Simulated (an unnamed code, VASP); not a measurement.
One calculation of Mg2ZrH6, two programs

The input INCAR:

```
PREC = Accurate ; ENCUT = 600
EDIFF = 1E-7 ; ISMEAR = 0
SIGMA = 0.1 ; LREAL = F
LASPH = T ; NELM = 60
ALGO = Normal ; ISIF = 3
LWAVE = F ; LCHARG = F
GGA = PE ; IBRION = 2
NSW = 90 ; EDIFFG = -0.04
```

Contents of KPOINTS:

```
Automatic mesh
0
Gamma
  4 4 4
```

Contents of POSCAR:

```
Mg2ZrH6
1.0
    0.0000000000      4.3070101300      4.3070101300
    4.3070101300      0.0000000000      4.3070101300
    4.3070101300      4.3070101300      0.0000000000
Mg Zr H
2 1 6
Direct
    0.7500000000      0.7500000000      0.7500000000
    0.2500000000      0.2500000000      0.2500000000
    0.0000000000      0.0000000000      0.0000000000
    0.5000000000      0.0000000000      0.0000000000
    0.0000000000      0.5000000000      0.5000000000
    0.0000000000      0.5000000000      0.0000000000
    0.5000000000      0.0000000000      0.5000000000
    0.0000000000      0.0000000000      0.5000000000
    0.5000000000      0.5000000000      0.0000000000
```

Input for the unnamed code:

```yaml
crystal:
  lattice:
    - [0.0, 4.30701013, 4.30701013]
    - [4.30701013, 0.0, 4.30701013]
    - [4.30701013, 4.30701013, 0.0]
  atoms:
    - { symbol: Mg, position: [0.75, 0.75, 0.75] }
    - { symbol: Mg, position: [0.25, 0.25, 0.25] }
    - { symbol: Zr, position: [0.0, 0.0, 0.0] }
    - { symbol: H, position: [0.5, 0.0, 0.0] }
    - { symbol: H, position: [0.0, 0.5, 0.5] }
    - { symbol: H, position: [0.0, 0.5, 0.0] }
    - { symbol: H, position: [0.5, 0.0, 0.5] }
    - { symbol: H, position: [0.0, 0.0, 0.5] }
    - { symbol: H, position: [0.5, 0.5, 0.0] }
basis:
  ecutwfc: 420
kpoints:
  mp_grid: { grid: [4, 4, 4] }
hamiltonian:
  xc: pbe
scf:
  occupations: { method: gaussian, width: 0.1 }
  lower_state_search: "off"
output:
  forces: true
  stress: true
  eigenvalues: true
relax:
  adjacent_minimum: "off"
  f_tol: 0.04
  max_steps: 70
  cell: { stress_tol: 0.4 }
```

Change from the starting cell: ordered vacancies on the A sites of perovskite (Fm-3m, No. 225).

Alike in both runs: task relaxation of cell and atoms; functional PBE; k mesh 4 × 4 × 4; occupations gaussian, width 0.1 eV; no spin polarisation.

```csv
,VASP,unnamed code
version,VASP 6.6.1,unnamed code
potentials or method,"VASP PAW PBE potentials, release 64 (Mg, Zr_sv, H), cutoff 600 eV","scalar-relativistic, plane waves, PAW"
valence electrons in the cell,22,38
```

The unnamed code gave:

| Quantity | Value |
| --- | --- |
| gap on the k mesh at the Fermi level, each at its own relaxed structure (eV) | none |
| relaxed volume (Å³/atom) | 10.81 |
| relaxed cell length with the largest relative difference (Å) | 5.163 |

Problem. Which values does VASP return?

Solution. gap on the k mesh at the Fermi level, each at its own relaxed structure (eV): none; relaxed volume (Å³/atom): 10.83; relaxed cell length with the largest relative difference (Å): 5.165.

A gap of «none» marks a metal or a gap that the smearing closes. VASP's potentials hold 22 valence electrons a cell and the unnamed code's 38, so a difference there can come from the potentials and not from the codes.

Noted on VASP's run: the volume moved by over 15 %.

Cost of the runs:

|  | unnamed code | VASP |
| --- | --- | --- |
| wall time | 9.1 s | not given |
| run on | 1 thread | 1 core |
| processor | Intel Xeon 6975P-C (Granite Rapids) | Intel Xeon 8259CL |
| launch command | `dft run input.yaml --threads 1 --pin off --max-ram 2048MiB --backend cpu --events-out ev --progress --plain --runs-dir out` | `mpirun -np 1 vasp_std > vasp.out` |

Each time is that of a single run on a shared host, so it is rough. The unnamed code's time covers its whole relaxation, of 6 steps. The unnamed code was a development build. These times show the scale of the cost.
